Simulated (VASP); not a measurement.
# TiO2 (I4_1/amd) in VASP: further runs, part 2 of 2

VASP 6.6.1. Earlier steps stand in the parts before.

**4. Single point, LDA (10.69 Å³/atom)**

This run uses another cell than the first one, of 10.69 Å³/atom.

INCAR reads:

```
SYSTEM = TiO2
PREC = Accurate
ENCUT = 600
EDIFF = 1E-6
ISMEAR = 0
SIGMA = 0.02
LREAL = .FALSE.
LASPH = .TRUE.
NELM = 120
ALGO = Normal
ISIF = 2
LWAVE = .FALSE.
LCHARG = .FALSE.
GGA = CA
NBANDS = 33
GGA_COMPAT = .FALSE.
```

KPOINTS reads:

```
regular mesh
0
G
  10 10 10
  0 0 0
```

POSCAR reads:

```
TiO2
1.0
   -1.8620854985      1.8620854985      4.6233955918
    1.8620854985     -1.8620854985      4.6233955918
    1.8620854985      1.8620854985     -4.6233955918
Ti O
2 4
Direct
    0.0000000000      0.0000000000      0.0000000000
    0.7500000000      0.2500000000      0.5000000000
    0.2108353073      0.2108353073      0.0000000000
    0.9608353073      0.4608353073      0.5000000000
    0.5391646927      0.0391646927      0.5000000000
    0.7891646927      0.7891646927      0.0000000000
```

Potentials or basis: VASP PAW LDA potentials, release 64 (Ti_sv, O).

Launch:

```sh
$ cat potpaw_LDA.64/Ti_sv/POTCAR potpaw_LDA.64/O/POTCAR > POTCAR
$ mpirun -np 1 vasp_std > vasp.out
```

OUTCAR:

```text
SYSTEM = TiO2
   PREC = Accurate
   ENCUT = 600
   EDIFF = 1E-6
   ISMEAR = 0
   LREAL = .FALSE.
   LASPH = .TRUE.
   NELM = 120
   ISIF = 2
   GGA = CA

 ion  position               nearest neighbor table
   1  0.000  0.000  0.000-   5 1.90   4 1.90   5 1.90   4 1.90   3 1.95   6 1.95
   2  0.750  0.250  0.500-   6 1.90   3 1.90   6 1.90   3 1.90   4 1.95   5 1.95
   3  0.211  0.211  0.000-   2 1.90   2 1.90   1 1.95
   4  0.961  0.461  0.500-   1 1.90   1 1.90   2 1.95
   5  0.539  0.039  0.500-   1 1.90   1 1.90   2 1.95
   6  0.789  0.789  0.000-   2 1.90   2 1.90   1 1.95

  LATTYP: Found a body centered tetragonal cell.
 ALAT       =     3.7241709970
 C/A-ratio  =     2.4829126243

  Lattice vectors:

 A1 = (  -1.8620854985,   1.8620854985,   4.6233955918)
 A2 = (   1.8620854985,  -1.8620854985,   4.6233955918)
 A3 = (   1.8620854985,   1.8620854985,  -4.6233955918)

Analysis of symmetry for initial positions (statically):
=====================================================================
 Subroutine PRICEL returns:
 Original cell was already a primitive cell.

 Routine SETGRP: Setting up the symmetry group for a
 body centered tetragonal supercell.

 Subroutine GETGRP returns: Found 16 space group operations
 (whereof  8 operations were pure point group operations)
 out of a pool of 16 trial point group operations.

The static configuration has the point symmetry D_2d.
 The point group associated with its full space group is D_4h.

Analysis of symmetry for dynamics (positions and initial velocities):
=====================================================================
 Subroutine PRICEL returns:
 Original cell was already a primitive cell.

 Routine SETGRP: Setting up the symmetry group for a
 body centered tetragonal supercell.

 Subroutine GETGRP returns: Found 16 space group operations
 (whereof  8 operations were pure point group operations)
 out of a pool of 16 trial point group operations.
[... 132 lines left out ...]
  Fermi-wavevector in a.u.,A,eV,Ry     =   1.486444  2.808971 30.062277  2.209515
  Thomas-Fermi vector in A             =   2.599729
   LORBIT       =      0    0 simple, 1 ext, 2 COOP (PROOUT), +10 PAW based schemes
   GGA     = CA    functional components
   LHFCALC =     F    Hartree Fock is set to
   AEXX    =    0.0000 exact exchange contribution
   IVDW    =     0    specifies the selected vdW correction
   LEPSILON=     F    determine dielectric tensor
   LRPA    =     F    only Hartree local field effects (RPA)
 non-spin polarized calculation
 Gauss-broadening in eV      SIGMA  =   0.02
  energy-cutoff  :      600.00
  volume of cell :       64.12
 maximum number of plane-waves:      2178
 NGX is ok and might be reduce to    48

 number of electron      47.9999999 magnetization

 Free energy of the ion-electron system (eV)
  ---------------------------------------------------
  ext. energy  EPLUGINS =         0.00000000
  ---------------------------------------------------
  free energy    TOTEN  =       -58.79355313 eV

  energy without entropy =      -58.79355313  energy(sigma->0) =      -58.79355313

 E-fermi :   3.8345     XC(G=0): -11.6653

 val. band max:        3.6916343376   @ k =  -0.4000   0.4000   0.0000
 cond. band min:       5.7201305471   @ k =   0.0000   0.0000   0.0000
 fundamental gap:      2.0284962095
 Fermi energy:         3.8344860370

 k-point     1 :       0.0000    0.0000    0.0000
  band No.  band energies     occupation
      1     -51.8042      2.00000
      2     -51.7156      2.00000
      3     -28.7761      2.00000
      4     -28.4738      2.00000
      5     -28.4738      2.00000
      6     -28.3761      2.00000
[... 853 lines left out ...]
     32      10.7217      0.00000
     33      11.6652      0.00000

 [... further k-points ...]

------------------------ aborting loop because EDIFF is reached ----------------------------------------

  FORCE on cell =-STRESS in cart. coord.  units (eV):
  Direction    XX          YY          ZZ          XY          YZ          ZX
  --------------------------------------------------------------------------------------
  -------------------------------------------------------------------------------------
  Total        2.9084566      2.9084566      2.8473364      0.0000000      0.0000000      0.0000000
  in kB       72.6696208     72.6696208     71.1424923      0.0000000      0.0000000      0.0000000
  external PRESSURE =      72.1605779 kB  Pullay stress =       0.0000000 kB

 VOLUME and BASIS-vectors are now :
 -----------------------------------------------------------------------------
  energy-cutoff  :      600.00
  volume of cell :       64.12
      direct lattice vectors                 reciprocal lattice vectors
    -1.862085498  1.862085498  4.623395592     0.000000000  0.268516134  0.108145624
     1.862085498 -1.862085498  4.623395592     0.268516134  0.000000000  0.108145624
     1.862085498  1.862085498 -4.623395592     0.268516134  0.268516134  0.000000000

 POSITION                                       TOTAL-FORCE (eV/Angst)
 -----------------------------------------------------------------------------------
      0.00000      0.00000      0.00000        -0.000000     -0.000000     -0.000000
      0.00000      1.86209      2.31170        -0.000000     -0.000000     -0.000000
      0.00000      0.00000      1.94955         0.000000     -0.000000      0.042950
      0.00000      1.86209      4.26125        -0.000000      0.000000      0.042950
     -0.00000      1.86209      0.36215        -0.000000      0.000000     -0.042950
      0.00000      0.00000      7.29724         0.000000     -0.000000     -0.042950
 -----------------------------------------------------------------------------------
    total drift:                                0.000000      0.000000     -0.000000

  FREE ENERGIE OF THE ION-ELECTRON SYSTEM (eV)
  ---------------------------------------------------
  free  energy   TOTEN  =       -58.7935531260 eV

  energy  without entropy=      -58.7935531260  energy(sigma->0) =      -58.79355313
```

stdout:

```text
POSCAR found type information on POSCAR TiO
 POSCAR found :  2 types and       6 ions
 scaLAPACK will be used
 LDA part: xc-table for (Slater(with rela. corr.)+CA(PZ))
 , standard interpolation
 POSCAR, INCAR and KPOINTS ok, starting setup
 FFT: planning ... GRIDC
 FFT: planning ... GRID_SOFT
 FFT: planning ... GRID
 WAVECAR not read
 entering main loop
```

Wall time 17 min (1 thread of Oxide Virtual Turin-like, shared host); peak memory 0.36 GiB.

What came out:

```yaml
Free_energy: -58.7936 eV
Pressure: 7.2 GPa
Largest_force: 0.043 eV/Å
Band_gap_on_the_k_mesh: 2.03 eV (least direct gap 2.43 eV)
```

Forces in eV/Å, atoms in the order of the input:
```
Ti   0.000  0.000  0.000
Ti   0.000  0.000  0.000
O    0.000  0.000  0.043
O    0.000  0.000  0.043
O    0.000  0.000 -0.043
O    0.000  0.000 -0.043
```

Caveat: the cell stands under pressure. A k mesh can miss the band edges.

**5. Single point, LDA**

This run uses another cell than the first one, of 11.02 Å³/atom.

INCAR reads:

```
PREC = Accurate
ENCUT = 600
EDIFF = 1E-6
ISMEAR = 0
SIGMA = 0.02
LREAL = F
LASPH = T
NELM = 120
ALGO = Normal
ISIF = 2
LWAVE = F
LCHARG = F
GGA = CA
NBANDS = 33
GGA_COMPAT = F
```

KPOINTS reads:

```
regular mesh
0
Gamma
  10 10 10
```

POSCAR reads:

```
TiO2
1.0
   -1.8696618727      1.8696618727      4.7278361030
    1.8696618727     -1.8696618727      4.7278361030
    1.8696618727      1.8696618727     -4.7278361030
Ti O
2 4
Direct
    0.0000000000      0.0000000000      0.0000000000
    0.7500000000      0.2500000000      0.5000000000
    0.2079759150      0.2079759150      0.0000000000
    0.9579759150      0.4579759150      0.5000000000
    0.5420240850      0.0420240850      0.5000000000
    0.7920240850      0.7920240850      0.0000000000
```

Launch:

```sh
$ cat potpaw_LDA.64/Ti_sv/POTCAR potpaw_LDA.64/O/POTCAR > POTCAR
$ mpirun -np 1 vasp_std > vasp.out
```

Run time: 10 min. Hardware: 1 thread of Oxide Virtual Turin-like, shared host; peak memory 0.36 GiB.

It converged, with:

| Quantity | Value |
| --- | --- |
| Free energy | -58.8450 eV |
| Pressure | 1.0 GPa |
| Largest force | 0.033 eV/Å |
| Band gap on the k mesh | 2.08 eV (least direct gap 2.42 eV) |

Forces in eV/Å, atoms in the order of the input:
```
Ti   0.000  0.000  0.000
Ti   0.000  0.000  0.000
O    0.000  0.000  0.033
O    0.000  0.000  0.033
O    0.000  0.000 -0.033
O    0.000  0.000 -0.033
```

Levels at points of the mesh, in eV from the valence-band top:
```
           k point  band 22  band 23  band 24  band 25  band 26  band 27
(0.00, 0.00, 0.00)    -0.76    -0.50    -0.50     2.08     2.88     4.11
(0.50, 0.00, 0.00)    -1.03    -0.81    -0.65     3.29     3.64     3.65
(0.50, 0.50, 0.00)    -2.17    -0.03    -0.03     3.41     3.41     3.93
(0.50, 0.50, 0.50)    -1.28    -0.10    -0.10     2.46     2.46     3.87
```

A k mesh can miss the band edges. As with any semilocal functional, this LDA gap is likely too small.

**6. Overview**

| cell | gap on the mesh (eV) | pressure (GPa) | largest force (eV/Å) |
| --- | --- | --- | --- |
| a = 5.103 Å, angles 137.4, 137.4, 61.8°, 6 atoms, atomic positions A | 1.81 | 20.8 | 0.05 |
| a = 5.211 Å, angles 138.2, 138.2, 60.6°, 6 atoms, atomic positions B | 1.93 | 13.6 | 0.05 |
| a = 5.321 Å, angles 139.0, 139.0, 59.3°, 6 atoms, atomic positions C | 2.03 | 7.2 | 0.04 |
| a = 5.417 Å, angles 139.6, 139.6, 58.4°, 6 atoms, atomic positions D | 2.08 | 1.0 | 0.03 |

Alike in all rows: task single point; level LDA; potentials or basis VASP PAW LDA potentials, release 64 (Ti_sv, O); no spin polarisation; k mesh 10 × 10 × 10; cutoff (eV) 600; smearing gaussian 0.02 eV.

Caveats: the cell stands under pressure (at least some runs).

Total energies depend on the potentials used, so only differences within one code and one set of settings carry meaning.
